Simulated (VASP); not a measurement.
# HfSiO4 (I4_1/amd) in VASP: electric field gradients with r2SCAN

Aim: the electric field gradients of HfSiO4 with r2SCAN.

Everything below comes from runs of VASP 6.6.1. Logs are shortened: lines on timing, memory, paths and dates and some standing lists are left out, and cuts for length are marked.

### 1 The cell of the first run

It takes space group I4_1/amd (No. 141, tetragonal). Conventional cell: a = 6.572 Å, b = 6.572 Å, c = 5.963 Å, α = 90.00°, β = 90.00°, γ = 90.00°. Hf (site symmetry -4m2) has 8 O at 2.11 to 2.26 Å within 2.8 Å. Si (site symmetry -4m2) has 4 O at 1.63 Å within 2.2 Å. Within 2.3 Å of O (site symmetry m) lie 1 Si at 1.63 Å and 2 Hf at 2.11 to 2.26 Å.

### 2 Electric field gradients, r2SCAN

POSCAR

```
HfSiO4
1.0
   -3.2862500000      3.2862500000      2.9816000000
    3.2862500000     -3.2862500000      2.9816000000
    3.2862500000      3.2862500000     -2.9816000000
Hf Si O
2 2 8
Direct
    0.7500000000      0.2500000000      0.5000000000
    0.0000000000      0.0000000000      0.0000000000
    0.2500000000      0.7500000000      0.5000000000
    0.5000000000      0.5000000000      0.0000000000
    0.1340001033      0.3192779115      0.8147221918
    0.0692779115      0.7545557197      0.6852778082
    0.5045557197      0.3192779115      0.1852778082
    0.0692779115      0.3840001033      0.3147221918
    0.6159998967      0.9307220885      0.6852778082
    0.6807220885      0.8659998967      0.1852778082
    0.2454442803      0.9307220885      0.3147221918
    0.6807220885      0.4954442803      0.8147221918
```

INCAR.step1

```
SYSTEM = HfSiO4
ALGO = Normal ; EDIFF = 1E-4
ENCUT = 520 ; GGA = PE
ISMEAR = -1 ; LASPH = .True.
LCHARG = .False. ; LREAL = .False.
LWAVE = .True. ; NBANDS = 50
NELM = 100 ; PREC = Accurate
SIGMA = 0.02
```

INCAR.step2

```
SYSTEM = HfSiO4
ALGO = Normal ; EDIFF = 1E-8
ENCUT = 520 ; ISIF = 2
ISMEAR = -1 ; ISTART = 1
LASPH = .True. ; LCHARG = .False.
LEFG = .True. ; LMIXTAU = .True.
LREAL = .False. ; LWAVE = .False.
METAGGA = R2SCAN ; NBANDS = 50
NELM = 100 ; PREC = Accurate
SIGMA = 0.02
```

KPOINTS

```
k-points
0
Gamma
  5 5 5
  0 0 0
```

Potentials or basis: VASP PAW PBE potentials, release 64 (Hf_pv, Si, O).

Launch:

```
$ cat potpaw_PBE.64/Hf_pv/POTCAR potpaw_PBE.64/Si/POTCAR potpaw_PBE.64/O/POTCAR > POTCAR
$ cp INCAR.step1 INCAR
$ mpirun -np 1 vasp_std > vasp.out
$ cp INCAR.step2 INCAR
$ mpirun -np 1 vasp_std > vasp.out
```

OUTCAR:

```text
SYSTEM = HfSiO4
   EDIFF = 1E-8
   ENCUT = 520
   ISIF = 2
   ISMEAR = -1
   ISTART = 1
   LASPH = .True.
   LREAL = .False.
   METAGGA = R2SCAN
   NELM = 100
   PREC = Accurate

 ion  position               nearest neighbor table
   1  0.750  0.250  0.500-   5 2.11  10 2.11   7 2.11  12 2.11   8 2.26   9 2.26   6 2.26  11 2.26
                             3 2.98   3 2.98   2 3.61   2 3.61   2 3.61   2 3.61
   2  0.000  0.000  0.000-   8 2.11   9 2.11   6 2.11  11 2.11  10 2.26   5 2.26   7 2.26  12 2.26
                             4 2.98   4 2.98   1 3.61   1 3.61   1 3.61   1 3.61
   3  0.250  0.750  0.500-   6 1.63  11 1.63   9 1.63   8 1.63   1 2.98   1 2.98
   4  0.500  0.500  0.000-   7 1.63  12 1.63  10 1.63   5 1.63   2 2.98   2 2.98
   5  0.134  0.319  0.815-   4 1.63   1 2.11   2 2.26
   6  0.069  0.755  0.685-   3 1.63   2 2.11   1 2.26
   7  0.505  0.319  0.185-   4 1.63   1 2.11   2 2.26
   8  0.069  0.384  0.315-   3 1.63   2 2.11   1 2.26
   9  0.616  0.931  0.685-   3 1.63   2 2.11   1 2.26
  10  0.681  0.866  0.185-   4 1.63   1 2.11   2 2.26
  11  0.245  0.931  0.315-   3 1.63   2 2.11   1 2.26
  12  0.681  0.495  0.815-   4 1.63   1 2.11   2 2.26

  LATTYP: Found a body centered tetragonal cell.
 ALAT       =     6.5725000000
 C/A-ratio  =     0.9072955496

  Lattice vectors:

 A1 = (  -3.2862500000,   3.2862500000,   2.9816000000)
 A2 = (   3.2862500000,  -3.2862500000,   2.9816000000)
 A3 = (   3.2862500000,   3.2862500000,  -2.9816000000)

Analysis of symmetry for initial positions (statically):
=====================================================================
 Subroutine PRICEL returns:
 Original cell was already a primitive cell.

 Routine SETGRP: Setting up the symmetry group for a
 body centered tetragonal supercell.

 Subroutine GETGRP returns: Found 16 space group operations
 (whereof  8 operations were pure point group operations)
 out of a pool of 16 trial point group operations.

The static configuration has the point symmetry D_2d.
 The point group associated with its full space group is D_4h.

Analysis of symmetry for dynamics (positions and initial velocities):
=====================================================================
 Subroutine PRICEL returns:
 Original cell was already a primitive cell.

 Routine SETGRP: Setting up the symmetry group for a
 body centered tetragonal supercell.

 Subroutine GETGRP returns: Found 16 space group operations
 (whereof  8 operations were pure point group operations)
 out of a pool of 16 trial point group operations.

The dynamic configuration has the point symmetry D_2d.
 The point group associated with its full space group is D_4h.

 Subroutine INISYM returns: Found 16 space group operations
 (whereof  8 operations are pure point group operations),
 and found     1 'primitive' translations

----------------------------------------------------------------------------------------

                                     Primitive cell

  volume of cell :     128.7984

  direct lattice vectors                    reciprocal lattice vectors
    -3.286250000  3.286250000  2.981600000     0.000000000  0.152149106  0.167695197
     3.286250000 -3.286250000  2.981600000     0.152149106  0.000000000  0.167695197
     3.286250000  3.286250000 -2.981600000     0.152149106  0.152149106  0.000000000

  length of vectors
     5.521667926  5.521667926  5.521667926     0.226431070  0.226431070  0.215171329

  position of ions in fractional coordinates (direct lattice)
     0.750000000  0.250000000  0.500000000
     0.000000000  0.000000000  0.000000000
     0.250000000  0.750000000  0.500000000
     0.500000000  0.500000000  0.000000000
     0.134000103  0.319277912  0.814722192
     0.069277912  0.754555720  0.685277808
     0.504555720  0.319277912  0.185277808
     0.069277912  0.384000103  0.314722192
     0.615999897  0.930722088  0.685277808
     0.680722088  0.865999897  0.185277808
     0.245444280  0.930722088  0.314722192
     0.680722088  0.495444280  0.814722192
[... 104 lines left out ...]
   LORBIT       =      0    0 simple, 1 ext, 2 COOP (PROOUT), +10 PAW based schemes
   METAGGA = R2SCAN    functional components
   LHFCALC =     F    Hartree Fock is set to
   AEXX    =    0.0000 exact exchange contribution
   IVDW    =     0    specifies the selected vdW correction
   LEPSILON=     F    determine dielectric tensor
   LRPA    =     F    only Hartree local field effects (RPA)
 non-spin polarized calculation
  energy-cutoff  :      520.00
  volume of cell :      128.80
 maximum number of plane-waves:      3483
 NGX is ok and might be reduce to    42
   NGX = 21   NGY = 21   NGZ = 21

 number of electron      76.0000001 magnetization

 Free energy of the ion-electron system (eV)
  ---------------------------------------------------
  ext. energy  EPLUGINS =         0.00000000
  ---------------------------------------------------
  free energy    TOTEN  =      -197.64964794 eV

  energy without entropy =     -197.64964794  energy(sigma->0) =     -197.64964794

 E-fermi :   3.2905     XC(G=0): -11.7322

 val. band max:        2.8852557791   @ k =   0.0000   0.0000   0.0000
 cond. band min:       8.8869797811   @ k =   0.2000   0.2000   0.2000
 fundamental gap:      6.0017240019
 Fermi energy:         3.2905114602

 k-point     1 :       0.0000    0.0000    0.0000
  band No.  band energies     occupation
      1     -27.3539      2.00000
      2     -27.3539      2.00000
      3     -27.2911      2.00000
      4     -27.2721      2.00000
      5     -27.1671      2.00000
      6     -27.1671      2.00000
[... 943 lines left out ...]
     49      13.3226      0.00000
     50      13.3306      0.00000

------------------------ aborting loop because EDIFF is reached ----------------------------------------

  FORCE on cell =-STRESS in cart. coord.  units (eV):
  Direction    XX          YY          ZZ          XY          YZ          ZX
  --------------------------------------------------------------------------------------
  -------------------------------------------------------------------------------------
  Total       -1.1496504     -1.1496504     -0.5524542      0.0000000     -0.0000000      0.0000000
  in kB      -14.3009801    -14.3009801     -6.8722084      0.0000000     -0.0000000      0.0000000
  external PRESSURE =     -11.8247229 kB  Pullay stress =       0.0000000 kB

 VOLUME and BASIS-vectors are now :
 -----------------------------------------------------------------------------
  energy-cutoff  :      520.00
  volume of cell :      128.80
      direct lattice vectors                 reciprocal lattice vectors
    -3.286250000  3.286250000  2.981600000     0.000000000  0.152149106  0.167695197
     3.286250000 -3.286250000  2.981600000     0.152149106  0.000000000  0.167695197
     3.286250000  3.286250000 -2.981600000     0.152149106  0.152149106  0.000000000

 POSITION                                       TOTAL-FORCE (eV/Angst)
 -----------------------------------------------------------------------------------
     -0.00000      3.28625      1.49080         0.000000      0.000000      0.000000
      0.00000      0.00000      0.00000         0.000000      0.000000      0.000000
      3.28625     -0.00000      1.49080         0.000000      0.000000      0.000000
      0.00000      0.00000      2.98160         0.000000      0.000000      0.000000
      3.28625      2.06851     -1.07768         0.000000      0.064646      0.023178
      4.50399      0.00000      0.41312        -0.064646      0.000000      0.023178
     -0.00000      1.21774      1.90392         0.000000     -0.064646      0.023178
      2.06851      0.00000      0.41312         0.064646      0.000000      0.023178
      3.28625      1.21774      2.56848         0.000000     -0.064646     -0.023178
      1.21774     -0.00000      4.05928        -0.064646      0.000000     -0.023178
      3.28625     -1.21774      2.56848         0.000000      0.064646     -0.023178
      2.06851      3.28625      1.07768         0.064646      0.000000     -0.023178
 -----------------------------------------------------------------------------------
    total drift:                               -0.000000      0.000000     -0.000000

  FREE ENERGIE OF THE ION-ELECTRON SYSTEM (eV)
  ---------------------------------------------------
  free  energy   TOTEN  =      -197.6496479374 eV

  energy  without entropy=     -197.6496479374  energy(sigma->0) =     -197.64964794

 Electric field gradients (V/A^2)
---------------------------------------------------------------------
 ion       V_xx      V_yy      V_zz      V_xy      V_xz      V_yz
---------------------------------------------------------------------
   1     -65.867   -65.867   131.735     0.000     0.000     0.000
   2     -65.867   -65.867   131.735     0.000     0.000     0.000
   3      11.581    11.581   -23.162    -0.000    -0.000    -0.000
   4      11.581    11.581   -23.162    -0.000    -0.000    -0.000
   5     -41.608    21.469    20.139    -0.001    -0.001    23.991
   6      21.469   -41.608    20.139    -0.001   -23.994    -0.001
   7     -41.608    21.469    20.139    -0.001    -0.001   -23.994
   8      21.469   -41.608    20.139    -0.001    23.991    -0.001
   9     -41.608    21.469    20.139    -0.001    -0.001    23.991
  10      21.469   -41.608    20.139    -0.001    23.991    -0.001
  11     -41.608    21.469    20.139    -0.001    -0.001   -23.994
  12      21.469   -41.608    20.139    -0.001   -23.994    -0.001
---------------------------------------------------------------------

 Electric field gradients after diagonalization (V/A^2)
 (convention: |V_zz| > |V_xx| > |V_yy|)
----------------------------------------------------------------------
 ion       V_xx      V_yy      V_zz     asymmetry (V_yy - V_xx)/ V_zz
----------------------------------------------------------------------
   1     -65.868   -65.867   131.735       0.000
   2     -65.868   -65.867   131.735       0.000
   3      11.581    11.581   -23.162       0.000
   4      11.581    11.581   -23.162       0.000
   5     -41.608    -3.197    44.804       0.857
   6     -41.608    -3.200    44.807       0.857
   7     -41.608    -3.200    44.807       0.857
   8     -41.608    -3.197    44.804       0.857
   9     -41.608    -3.197    44.804       0.857
  10     -41.608    -3.197    44.804       0.857
  11     -41.608    -3.200    44.807       0.857
  12     -41.608    -3.200    44.807       0.857
----------------------------------------------------------------------

           NMR quadrupolar parameters

 Cq : quadrupolar parameter    Cq=e*Q*V_zz/h
 eta: asymmetry parameters     (V_yy - V_xx)/ V_zz
 Q  : nuclear electric quadrupole moment in mb (millibarn)
----------------------------------------------------------------------
 ion       Cq(MHz)       eta       Q (mb)
----------------------------------------------------------------------
   1       0.319       0.000       1.000
   2       0.319       0.000       1.000
   3      -0.056       0.000       1.000
   4      -0.056       0.000       1.000
   5       0.108       0.857       1.000
   6       0.108       0.857       1.000
   7       0.108       0.857       1.000
   8       0.108       0.857       1.000
   9       0.108       0.857       1.000
  10       0.108       0.857       1.000
  11       0.108       0.857       1.000
  12       0.108       0.857       1.000
----------------------------------------------------------------------
```

Wall time 9.7 min (1 thread of Intel Xeon 8481C, shared host); peak memory 0.35 GiB.

What came out:

```yaml
Free_energy: -197.6496 eV
Pressure: -1.2 GPa
Largest_force: 0.069 eV/Å
Band_gap_on_the_k_mesh: 6.00 eV (least direct gap 6.37 eV)
Largest_electric_field_gradient_by_atom: Hf +131.7; Si -23.2; O +44.8 V/Å²
```

Forces on the atoms (eV/Å):
```
Hf   0.000  0.000  0.000
Hf   0.000  0.000  0.000
Si   0.000  0.000  0.000
Si   0.000  0.000  0.000
O    0.000  0.065  0.023
O   -0.065  0.000  0.023
O    0.000 -0.065  0.023
O    0.065  0.000  0.023
O    0.000 -0.065 -0.023
O   -0.065  0.000 -0.023
O    0.000  0.065 -0.023
O    0.065  0.000 -0.023
```

Stress tensor (GPa, compression positive):
```
-1.43  0.00  0.00
 0.00 -1.43  0.00
 0.00  0.00 -0.69
```

Levels at points of the mesh, in eV from the valence-band top:
```csv
k point,band 34,band 35,band 36,band 37,band 38,band 39,band 40,band 41,band 42,band 43
"(0.00, 0.00, 0.00)",-0.67,-0.60,-0.60,-0.58,0.00,6.37,6.67,6.81,6.81,6.96
```

Electric field gradients, principal values (V/Å²):
| atom | least | middle | greatest (by size) |
| --- | --- | --- | --- |
| 1 Hf | -65.867 | -65.868 | 131.735 |
| 2 Hf | -65.867 | -65.868 | 131.735 |
| 3 Si | 11.581 | 11.581 | -23.162 |
| 4 Si | 11.581 | 11.581 | -23.162 |
| 5 O | -3.197 | -41.608 | 44.804 |
| 6 O | -3.200 | -41.608 | 44.807 |
| 7 O | -3.200 | -41.608 | 44.807 |
| 8 O | -3.197 | -41.608 | 44.804 |
| 9 O | -3.197 | -41.608 | 44.804 |
| 10 O | -3.197 | -41.608 | 44.804 |
| 11 O | -3.200 | -41.608 | 44.807 |
| 12 O | -3.200 | -41.608 | 44.807 |

Caveat: without QUAD_EFG the Cq values of the log hold for a quadrupole moment of 1 mb, not for the nuclei; the PAW data sets were made with another functional, which shifts forces and pressure a little; spin-orbit coupling is left out, which moves the levels of the heavy elements. A k mesh can miss the band edges.
